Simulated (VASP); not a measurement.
# AlCu6 (Pm-3m) in VASP: a series of runs, part 2 of 2

VASP 6.6.1.

## Step 3: Relaxation of cell and atoms, PBE

This run uses another cell than the first one, of 13.27 Å³/atom.

File INCAR:

```
PREC = Accurate
ENCUT = 600
EDIFF = 1E-7
ISMEAR = 0
SIGMA = 0.2
LREAL = F
LASPH = T
NELM = 120
ALGO = Normal
ISIF = 3
LWAVE = F
LCHARG = F
GGA = PE
IBRION = 2
NSW = 36
EDIFFG = -0.08
GGA_COMPAT = F
NELMIN = 4
```

File KPOINTS:

```
regular mesh
0
Gamma
  4 4 4
```

File POSCAR:

```
AlCu6
1.0
    4.5291239800      0.0000000000      0.0000000000
    0.0000000000      4.5291239800      0.0000000000
    0.0000000000      0.0000000000      4.5291239800
Al Cu
1 6
Direct
    0.0000000000      0.0000000000      0.0000000000
    0.2016845000      0.5000000000      0.5000000000
    0.5000000000      0.5000000000      0.7983155000
    0.5000000000      0.5000000000      0.2016845000
    0.5000000000      0.2016845000      0.5000000000
    0.5000000000      0.7983155000      0.5000000000
    0.7983155000      0.5000000000      0.5000000000
```

Potentials or basis: VASP PAW PBE potentials, release 64 (Al, Cu).

Started as:

```
> cat potpaw_PBE.64/Al/POTCAR potpaw_PBE.64/Cu/POTCAR > POTCAR
> mpirun -np 1 vasp_std > vasp.out
```

OUTCAR:

```text
PREC = Accurate
   ENCUT = 600
   EDIFF = 1E-7
   ISMEAR = 0
   LREAL = F
   LASPH = T
   NELM = 120
   ISIF = 3
   GGA = PE
   IBRION = 2
   NSW = 36
   EDIFFG = -0.08
   NELMIN = 4

 ion  position               nearest neighbor table
   1  0.000  0.000  0.000-
   2  0.202  0.500  0.500-   7 1.83   4 1.91   5 1.91   6 1.91   3 1.91   7 2.70
   3  0.500  0.500  0.798-   4 1.83   2 1.91   5 1.91   6 1.91   7 1.91   4 2.70
   4  0.500  0.500  0.202-   3 1.83   2 1.91   5 1.91   6 1.91   7 1.91   3 2.70
   5  0.500  0.202  0.500-   6 1.83   3 1.91   4 1.91   2 1.91   7 1.91   6 2.70
   6  0.500  0.798  0.500-   5 1.83   3 1.91   4 1.91   2 1.91   7 1.91   5 2.70
   7  0.798  0.500  0.500-   2 1.83   3 1.91   4 1.91   5 1.91   6 1.91   2 2.70

  LATTYP: Found a simple cubic cell.
 ALAT       =     4.5291239800

  Lattice vectors:

 A1 = (   4.5291239800,   0.0000000000,   0.0000000000)
 A2 = (   0.0000000000,   4.5291239800,   0.0000000000)
 A3 = (   0.0000000000,   0.0000000000,   4.5291239800)

Analysis of symmetry for initial positions (statically):
=====================================================================
 Subroutine PRICEL returns:
 Original cell was already a primitive cell.

 Routine SETGRP: Setting up the symmetry group for a
 simple cubic supercell.

 Subroutine GETGRP returns: Found 48 space group operations
 (whereof 48 operations were pure point group operations)
 out of a pool of 48 trial point group operations.

The static configuration has the point symmetry O_h .

Analysis of symmetry for dynamics (positions and initial velocities):
=====================================================================
 Subroutine PRICEL returns:
 Original cell was already a primitive cell.

 Routine SETGRP: Setting up the symmetry group for a
 simple cubic supercell.

 Subroutine GETGRP returns: Found 48 space group operations
 (whereof 48 operations were pure point group operations)
 out of a pool of 48 trial point group operations.

The dynamic configuration has the point symmetry O_h .

 Subroutine INISYM returns: Found 48 space group operations
 (whereof 48 operations are pure point group operations),
 and found     1 'primitive' translations

----------------------------------------------------------------------------------------

                                     Primitive cell

  volume of cell :      92.9058

  direct lattice vectors                    reciprocal lattice vectors
     4.529123980  0.000000000  0.000000000     0.220793249  0.000000000  0.000000000
     0.000000000  4.529123980  0.000000000     0.000000000  0.220793249  0.000000000
     0.000000000  0.000000000  4.529123980     0.000000000  0.000000000  0.220793249

  length of vectors
     4.529123980  4.529123980  4.529123980     0.220793249  0.220793249  0.220793249

  position of ions in fractional coordinates (direct lattice)
     0.000000000  0.000000000  0.000000000
     0.201684500  0.500000000  0.500000000
     0.500000000  0.500000000  0.798315500
     0.500000000  0.500000000  0.201684500
     0.500000000  0.201684500  0.500000000
     0.500000000  0.798315500  0.500000000
     0.798315500  0.500000000  0.500000000

  ion indices of the primitive-cell ions
   primitive index   ion index
                 1           1
                 2           2
                 3           3
[... 20 lines left out ...]
  Length of vectors
     0.055198312  0.055198312  0.055198312

  Shift w.r.t. Gamma in fractional coordinates (k-lattice)
     0.000000000  0.000000000  0.000000000

 Subroutine IBZKPT returns following result:
 ===========================================

 Found     10 irreducible k-points:

 Following reciprocal coordinates:
            Coordinates               Weight
  0.000000  0.000000  0.000000      1.000000
  0.250000  0.000000  0.000000      6.000000
  0.500000  0.000000  0.000000      3.000000
  0.250000  0.250000  0.000000     12.000000
  0.500000  0.250000  0.000000     12.000000
  0.500000  0.500000  0.000000      3.000000
  0.250000  0.250000  0.250000      8.000000
  0.500000  0.250000  0.250000     12.000000
  0.500000  0.500000  0.250000      6.000000
  0.500000  0.500000  0.500000      1.000000
   k-points           NKPTS =     10   k-points in BZ     NKDIM =     10   number of bands    NBANDS=     41
   number of dos      NEDOS =    301   number of ions     NIONS =      7
   total plane-waves  NPLWV =  46656
   dimension x,y,z NGX =    36 NGY =   36 NGZ =   36
   dimension x,y,z NGXF=    72 NGYF=   72 NGZF=   72
   ions per type =               1   6
   NGX,Y,Z   is equivalent  to a cutoff of  13.21, 13.21, 13.21 a.u.
   NGXF,Y,Z  is equivalent  to a cutoff of  26.43, 26.43, 26.43 a.u.
 SYSTEM =  unknown system
   PREC   = accura    normal or accurate (medium, high low for compatibility)
   ISTART =      0    job   : 0-new  1-cont  2-samecut
   ICHARG =      2    charge: 1-file 2-atom 10-const
   ISPIN  =      1    spin polarized calculation?
   LNONCOLLINEAR =      F non collinear calculations
   LSORBIT =      F    spin-orbit coupling
   LASPH  =      T    aspherical Exc in radial PAW
   ENCUT  =  600.0 eV  44.10 Ry    6.64 a.u.   9.05  9.05  9.05*2*pi/ulx,y,z
   NELM   =    120;   NELMIN=  4; NELMDL= -5     # of ELM steps
   EDIFF  = 0.1E-06   stopping-criterion for ELM
   LREAL  =      F    real-space projection
   EDIFFG = -.8E-01   stopping-criterion for IOM
   NSW    =     36    number of steps for IOM
   IBRION =      2    ionic relax: 0-MD 1-quasi-New 2-CG
   NFREE  =      1    steps in history (QN), initial steepest desc. (CG)
   ISIF   =      3    stress and relaxation
   ISYM   =      2    0-nonsym 1-usesym 2-fastsym
   POTIM  = 0.5000    time-step for ionic-motion
   TEBEG  =    0.0;   TEEND  =   0.0 temperature during run
   PSTRESS=    0.0 pullay stress
   NELECT =      69.0000    total number of electrons
   NUPDOWN=      -1.0000    fix difference up-down
   EMIN   =  10.00;   EMAX   =-10.00  energy-range for DOS
   EFERMI =   0.00;   METHOD = LEGACY
   ISMEAR =     0;   SIGMA  =   0.20  broadening in eV -4-tet -1-fermi 0-gaus
   EFERMI_NEDOS =   21; number of points for ismear=-14 and -15
   IALGO  =     38    algorithm
   IMIX   =      4    mixing-type and parameters
     AMIX     =   0.40;   BMIX     =  1.00
     AMIX_MAG =   1.60;   BMIX_MAG =  1.00
  volume/ion in A,a.u.               =      13.27        89.57
  Fermi-wavevector in a.u.,A,eV,Ry     =   1.482553  2.801620 29.905120  2.197964
  Thomas-Fermi vector in A             =   2.596325
   LORBIT       =      0    0 simple, 1 ext, 2 COOP (PROOUT), +10 PAW based schemes
   GGA     = PE    functional components
   LHFCALC =     F    Hartree Fock is set to
   AEXX    =    0.0000 exact exchange contribution
   IVDW    =     0    specifies the selected vdW correction
   LEPSILON=     F    determine dielectric tensor
   LRPA    =     F    only Hartree local field effects (RPA)
 conjugate gradient relaxation of ions
 non-spin polarized calculation
 Gauss-broadening in eV      SIGMA  =   0.20
  energy-cutoff  :      600.00
  volume of cell :       92.91
 maximum number of plane-waves:      3136
   NGX = 19   NGY = 19   NGZ = 19

--------------------------------------- Ionic step        1  -------------------------------------------

 number of electron      68.9999991 magnetization

 Free energy of the ion-electron system (eV)
  ---------------------------------------------------
  ext. energy  EPLUGINS =         0.00000000
  ---------------------------------------------------
  free energy    TOTEN  =         0.04205624 eV

  energy without entropy =        0.09403147  energy(sigma->0) =        0.06804386

------------------------ aborting loop because EDIFF is reached ----------------------------------------

  FORCE on cell =-STRESS in cart. coord.  units (eV):
  Direction    XX          YY          ZZ          XY          YZ          ZX
  --------------------------------------------------------------------------------------
  -------------------------------------------------------------------------------------
  Total       73.6935879     73.6935879     73.6935879     -0.0000000     -0.0000000     -0.0000000
  in kB     1270.8598413   1270.8598413   1270.8598413     -0.0000000     -0.0000000     -0.0000000
  external PRESSURE =    1270.8598413 kB  Pullay stress =       0.0000000 kB
[... 1001 lines left out ...]
     40      12.4370      0.00000
     41      12.4370      0.00000

[... ionic steps 4 to 12 ...]

--------------------------------------- Ionic step       13  -------------------------------------------

 number of electron      69.0000413 magnetization

------------------------ aborting loop because EDIFF is reached ----------------------------------------
[... 77 lines left out ...]
--------------------------------------- Ionic step       15  -------------------------------------------

 number of electron      69.0000053 magnetization

 Free energy of the ion-electron system (eV)
  ---------------------------------------------------
  ext. energy  EPLUGINS =         0.00000000
  ---------------------------------------------------
  free energy    TOTEN  =       -18.56070664 eV

  energy without entropy =      -18.51287991  energy(sigma->0) =      -18.53679328

 E-fermi :   1.8391     XC(G=0):  -8.3500

 val. band max:        1.8305929241   @ k =   0.2500   0.0000   0.0000
 cond. band min:       1.8459967062   @ k =   0.5000   0.0000   0.0000
 fundamental gap:      0.0154037821
 Fermi energy:         1.8390583022
[... 472 lines left out ...]
  FREE ENERGIE OF THE ION-ELECTRON SYSTEM (eV)
  ---------------------------------------------------
  free  energy   TOTEN  =       -18.5607066429 eV

  energy  without entropy=      -18.5128799100  energy(sigma->0) =      -18.53679328

 reached required accuracy - stopping structural energy minimisation
```

Run time: 25 min. Hardware: 1 thread of Intel Xeon 8259CL, shared host; peak memory 0.23 GiB.

Results:

* Free energy: -18.5607 eV
* Relaxed volume: 25.70 Å³/atom
* Relaxed cell: a = 5.645 Å, b = 5.645 Å, c = 5.645 Å, α = 90.00°, β = 90.00°, γ = 90.00°
* Space group after relaxing (to 0.1 Å): Pm-3m (No. 221)
* Pressure after relaxing: 0.0 GPa
* Largest force after relaxing: 0.014 eV/Å
* Band gap on the k mesh: zero (an odd number of electrons rules out a gap without spin polarisation)

Forces in eV/Å, atoms in the order of the input:
```
Al   0.000  0.000  0.000
Cu  -0.014  0.000  0.000
Cu   0.000  0.000  0.014
Cu   0.000  0.000 -0.014
Cu   0.000 -0.014  0.000
Cu   0.000  0.014  0.000
Cu   0.014  0.000  0.000
```

Final structure:
```yaml
crystal:
  lattice:
    - [5.64514, 0.00000, 0.00000]
    - [0.00000, 5.64514, 0.00000]
    - [0.00000, 0.00000, 5.64514]
  atoms:
    - { symbol: Al, position: [0.00000, 0.00000, 0.00000] }
    - { symbol: Cu, position: [0.20054, 0.50000, 0.50000] }
    - { symbol: Cu, position: [0.50000, 0.50000, 0.79946] }
    - { symbol: Cu, position: [0.50000, 0.50000, 0.20054] }
    - { symbol: Cu, position: [0.50000, 0.20054, 0.50000] }
    - { symbol: Cu, position: [0.50000, 0.79946, 0.50000] }
    - { symbol: Cu, position: [0.79946, 0.50000, 0.50000] }
```

Levels at points of the mesh, in eV from the Fermi level:
```csv
k point,band 33,band 34,band 35,band 36,band 37,band 38
"(0.00, 0.00, 0.00)",-0.41,-0.41,-0.41,0.15,0.15,1.21
"(0.50, 0.00, 0.00)",-1.20,0.01,0.32,0.75,0.75,1.10
"(0.50, 0.50, 0.00)",-1.40,-1.37,0.50,1.57,1.66,1.76
"(0.50, 0.50, 0.50)",-1.34,-1.34,-1.34,-0.35,-0.35,-0.35
```

Caveat: the volume moved by over 15 % at a fixed basis, so the end points are rough.

## Step 4: Relaxation of cell and atoms, PBE

This run uses another cell than the first one, of 13.56 Å³/atom.

File INCAR:

```
ALGO = Normal ; EDIFF = 1E-7
EDIFFG = -0.08 ; ENCUT = 600
GGA = PE ; GGA_COMPAT = F
IBRION = 2 ; ISIF = 3
ISMEAR = 0 ; LASPH = T
LCHARG = F ; LREAL = F
LWAVE = F ; NELM = 120
NELMIN = 4 ; NSW = 36
PREC = Accurate ; SIGMA = 0.2
```

File KPOINTS:

```
k-points
0
Gamma
  4 4 4
```

File POSCAR:

```
AlCu6
1.0
    4.5614079600      0.0000000000      0.0000000000
    0.0000000000      4.5614079600      0.0000000000
    0.0000000000      0.0000000000      4.5614079600
Al Cu
1 6
Direct
    0.5000000000      0.5000000000      0.5000000000
    0.0000000000      0.5000000000      0.5000000000
    0.5000000000      0.0000000000      0.5000000000
    0.5000000000      0.5000000000      0.0000000000
    0.5000000000      0.0000000000      0.0000000000
    0.0000000000      0.5000000000      0.0000000000
    0.0000000000      0.0000000000      0.5000000000
```

Started as:

```
> cat potpaw_PBE.64/Al/POTCAR potpaw_PBE.64/Cu/POTCAR > POTCAR
> mpirun -np 1 vasp_std > vasp.out
```

It took 4.4 min on 1 thread of Intel Xeon 8259CL, shared host; peak memory 0.23 GiB.

The run converged. Its results:

```
Free energy                           : -22.7668 eV
Relaxed volume                        : 15.60 Å³/atom
Relaxed cell                          : a = 4.779 Å, b = 4.779 Å, c = 4.779 Å, α = 90.00°, β = 90.00°, γ = 90.00°
Space group after relaxing (to 0.1 Å) : Pm-3m (No. 221)
Energy gained by relaxing             : 94.4 meV/atom
Ionic steps                           : 3
Pressure after relaxing               : 0.1 GPa
Band gap on the k mesh                : zero (an odd number of electrons rules out a gap without spin polarisation)
```

The path:
```csv
step,energy change (eV),largest force (eV/Å),pressure (GPa),volume (Å³)
1,0.0000,0.0000,16.86,94.91
2,-0.5651,0.0000,-4.33,115.88
3,-0.6610,0.0000,0.07,109.17
```

Final structure:
```xyz
7
Lattice="4.7793 0.0000 0.0000 0.0000 4.7793 0.0000 0.0000 0.0000 4.7793" Properties=species:S:1:pos:R:3 pbc="T T T"
Al    2.3897    2.3897    2.3897
Cu    0.0000    2.3897    2.3897
Cu    2.3897    0.0000    2.3897
Cu    2.3897    2.3897    0.0000
Cu    2.3897    0.0000    0.0000
Cu    0.0000    2.3897    0.0000
Cu    0.0000    0.0000    2.3897
```

Levels at points of the mesh, in eV from the Fermi level:
```csv
k point,band 31,band 32,band 33,band 34,band 35,band 36,band 37,band 38
"(0.00, 0.00, 0.00)",-1.67,-1.50,-1.50,-1.01,0.95,0.95,1.75,4.12
"(0.50, 0.00, 0.00)",-1.68,-1.44,-0.03,-0.03,1.19,1.20,1.62,1.62
"(0.50, 0.50, 0.00)",-1.77,-1.69,-1.52,-1.52,1.16,1.43,2.53,2.53
"(0.50, 0.50, 0.50)",-1.93,-1.93,-1.93,-1.77,-0.93,-0.93,-0.93,1.06
```

Caveat: the volume moved by over 15 % at a fixed basis, so the end points are rough.

## Step 5: The runs side by side

| cell | gap on the mesh (eV) | pressure (GPa) | relaxed volume (Å³/atom) | largest force (eV/Å) |
| --- | --- | --- | --- | --- |
| relaxed from a = 4.386 Å, 7 atoms, atomic positions A | none | 0.2 | 25.68 | 0.02 |
| relaxed from a = 4.529 Å, 7 atoms, atomic positions B | none | 0.0 | 25.70 | 0.01 |
| relaxed from a = 4.561 Å, 7 atoms, atomic positions C | none | 0.1 | 15.60 | - |

Alike in all rows: task relaxation of cell and atoms; level PBE; potentials or basis VASP PAW PBE potentials, release 64 (Al, Cu); no spin polarisation; k mesh 4 × 4 × 4; cutoff (eV) 600; smearing gaussian 0.2 eV.

Caveats: the volume moved by over 15 % at a fixed basis, so the end points are rough.

Absolute energies hang on the potentials; compare differences alone.

The gap in the log of VASP goes by the Fermi energy; the results here count the filled bands.